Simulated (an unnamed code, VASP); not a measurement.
## Two plane-wave programs on TaN

```xyz
2
Lattice="2.9624 0.0000 0.0000 0.0000 2.9624 0.0000 0.0000 0.0000 3.0919" Properties=species:S:1:pos:R:3 pbc="T T T"
Ta    0.0000    0.0000    1.5459
N     1.4812    1.4812    1.5459
```

Alike in both runs: task single point; functional PBE; k mesh 18 × 18 × 18; occupations gaussian, width 0.1 eV; no spin polarisation.

|  | VASP | unnamed code |
| --- | --- | --- |
| version | VASP 6.6.1 | unnamed code |
| potentials or method | VASP PAW PBE potentials, release 64 (Ta_sv_GW, N) | scalar-relativistic, plane waves, PAW |
| plane-wave cutoff (eV) | 700 | 420 |
| valence electrons in the cell | 18 | 18 |

The unnamed code gave:

```
gap on the k mesh at the Fermi level (eV)                     : none
pressure (GPa)                                                : 0.0
traceless stress, the component that is largest in VASP (GPa) : 0.00
```

Task: Estimate VASP's values.

Result: gap on the k mesh at the Fermi level (eV): none; pressure (GPa): -0.1; traceless stress, the component that is largest in VASP (GPa): -0.22.

A gap of «none» marks a metal or a gap that the smearing closes. With one functional, cell and mesh, what is left measures potentials, basis and numerics.

Neither program's run includes spin-orbit coupling.

Run times:

|  | VASP | unnamed code |
| --- | --- | --- |
| wall time | not given | 49 s |
| run on | 1 core | 1 thread |
| processor | Intel Xeon 6975P-C (Granite Rapids) | Arm Neoverse V1 |
| launch command | `mpirun -np 1 vasp_std > vasp.out` | `dft run input.yaml --threads 1 --pin off --max-ram 2560MiB --backend cpu --events-out ev --progress --plain --runs-dir out` |

Each run was timed once on a host shared with other jobs, which can slow it. A time includes anything else that the run computed. The unnamed code was a development build. These times show the scale of the cost.
